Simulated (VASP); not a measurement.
# SiSn2Ge3: relaxation of cell and atoms with PBE

The system is SiSn2Ge3.

```
CELL_PARAMETERS angstrom
5.57309 0.00000 0.00000
-2.78655 4.82644 0.00000
0.00000 0.00000 5.22447
ATOMIC_POSITIONS crystal
Si 0.00000 0.00000 0.00000
Sn 0.66667 0.33333 0.00000
Sn 0.33333 0.66667 0.00000
Ge 0.00000 0.50000 0.50000
Ge 0.50000 0.00000 0.50000
Ge 0.50000 0.50000 0.50000
```

The cell was generated, and may not be a known phase.

* Program: VASP 6.6.1
* Task: relaxation of cell and atoms
* Functional: PBE
* Potentials or basis: VASP PAW PBE potentials, release 64 (Si, Sn_d, Ge_d)
* Cutoff: 600 eV
* k mesh: 6 × 6 × 4
* Occupations: gaussian, width 0.1 eV
* Spin: no spin polarisation
* Dipole correction: no
* Further INCAR settings: ALGO = Normal; EDIFF = 1e-07; IBRION = 2; EDIFFG = -0.04; NSW = 90; ISIF = 3

```json
{
  "Relaxed volume": "23.71 Å³/atom",
  "Relaxed cell": "a = 5.491 Å, b = 5.491 Å, c = 5.448 Å, α = 90.00°, β = 90.00°, γ = 120.00°",
  "Space group after relaxing (to 0.1 Å)": "P6/mmm (No. 191)",
  "Energy gained by relaxing": "14.1 meV/atom",
  "Ionic steps": "7",
  "Pressure after relaxing": "0.0 GPa",
  "Band gap on the k mesh": "zero (bands 37 and 38 overlap by 3.07 eV)"
}
```

Step by step:
| step | energy change (eV) | largest force (eV/Å) | pressure (GPa) | volume (Å³) |
| --- | --- | --- | --- | --- |
| 1 | 0.0000 | 0.0000 | 0.76 | 140.53 |
| 2 | -0.0615 | 0.0000 | -0.26 | 142.77 |
| 3 | -0.0761 | 0.0000 | -0.95 | 144.92 |
| 4 | -0.0779 | 0.0000 | -0.81 | 144.36 |
| 5 | -0.0832 | 0.0000 | 0.14 | 141.91 |
| 6 | -0.0841 | 0.0000 | -0.12 | 142.57 |
| 7 | -0.0844 | 0.0000 | -0.01 | 142.23 |

Final structure:
```
Si Sn Ge
1.0
     5.49082    0.00000    0.00000
    -2.74541    4.75519    0.00000
     0.00000    0.00000    5.44756
Si Sn Ge
1 2 3
Direct
  0.00000 0.00000 0.00000
  0.66667 0.33333 0.00000
  0.33333 0.66667 0.00000
  0.00000 0.50000 0.50000
  0.50000 0.00000 0.50000
  0.50000 0.50000 0.50000
```

Levels at points of the mesh, in eV from the Fermi level:
```
           k point  band 33  band 34  band 35  band 36  band 37  band 38  band 39  band 40  band 41  band 42
(0.00, 0.00, 0.00)    -3.26    -3.26    -2.34    -0.96    -0.96    -0.28    -0.28     0.55     0.79     0.79
(0.50, 0.00, 0.00)    -3.04    -2.74    -2.62     0.09     0.20     0.38     0.68     0.75     1.03     2.14
(0.00, 0.00, 0.50)    -2.99    -2.99    -2.23    -2.23    -2.09    -2.09    -0.66     0.17     1.17     4.27
(0.50, 0.00, 0.50)    -3.78     0.10     0.51     0.69     0.98     1.30     1.37     1.42     1.48     1.72
```

Run time: 7 min on 1 thread of Intel(R) Xeon(R) 6975P-C (Granite Rapids), on a shared host, peak memory 0.4 GiB.

Caveat: spin-orbit coupling is left out, which moves the levels of the heavy elements.
